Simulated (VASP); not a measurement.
Ge4P: single point with PBE

Ge4P:

```
CELL_PARAMETERS angstrom
3.51197 0.00000 0.00000
0.00000 3.51197 0.00000
0.00000 0.00000 7.81955
ATOMIC_POSITIONS crystal
Ge 0.50000 0.50000 0.26670
Ge 0.50000 0.50000 0.73330
Ge 0.00000 0.00000 0.15010
Ge 0.00000 0.00000 0.84990
P 0.00000 0.00000 0.50000
```

The cell was generated, and may not be a known phase.

| Item | Value |
| --- | --- |
| Program | VASP 6.6.1 |
| Task | single point |
| Functional | PBE |
| Potentials or basis | VASP PAW PBE potentials, release 64 (Ge_d, P) |
| Cutoff | 520 eV |
| k mesh | 6 × 6 × 2 |
| Occupations | gaussian, width 0.1 eV |
| Spin | no spin polarisation |
| Dipole correction | no |
| Further INCAR settings | ALGO = Normal; EDIFF = 1e-06; NBANDS = 38 |

| Item | Value |
| --- | --- |
| Pressure | 4.1 GPa |
| Largest force | 1.452 eV/Å |
| Band gap on the k mesh | zero (an odd number of electrons rules out a gap without spin polarisation) |

Forces in eV/Å, atoms in the order of the input:
```
Ge   0.000  0.000  0.925
Ge   0.000  0.000 -0.925
Ge   0.000  0.000  1.452
Ge   0.000  0.000 -1.452
P    0.000  0.000  0.000
```

Stress tensor (GPa, compression positive):
```
1.37 0.00 0.00
0.00 1.37 0.00
0.00 0.00 9.47
```

Levels at points of the mesh, in eV from the Fermi level:
```tsv
k point	band 27	band 28	band 29	band 30	band 31	band 32	band 33	band 34
(0.00, 0.00, 0.00)	-1.70	-1.18	-0.39	-0.12	-0.12	1.18	1.18	1.43
(0.50, 0.00, 0.00)	-2.01	-0.96	0.39	0.40	0.86	2.15	2.29	2.82
(0.50, 0.50, 0.00)	-5.59	-4.12	-4.12	-2.09	-2.09	-0.92	-0.08	0.05
(0.00, 0.00, 0.50)	-1.31	-1.31	-1.01	-1.01	1.72	2.07	2.07	2.66
(0.50, 0.00, 0.50)	-3.57	-1.87	0.59	1.58	2.05	2.34	2.50	2.57
(0.50, 0.50, 0.50)	-5.04	-5.04	-4.88	-3.34	-1.07	-1.07	0.02	0.99
```

Wall time 52 s on 1 thread of Intel Xeon 8481C (shared host), peak memory 0.23 GiB.

Caveat: the k points lie up to 0.40 Å⁻¹ apart, too coarse for converged energies and pressures of a metal; an odd number of electrons without spin polarisation forces a metal; a magnetic or distorted state may lie lower.
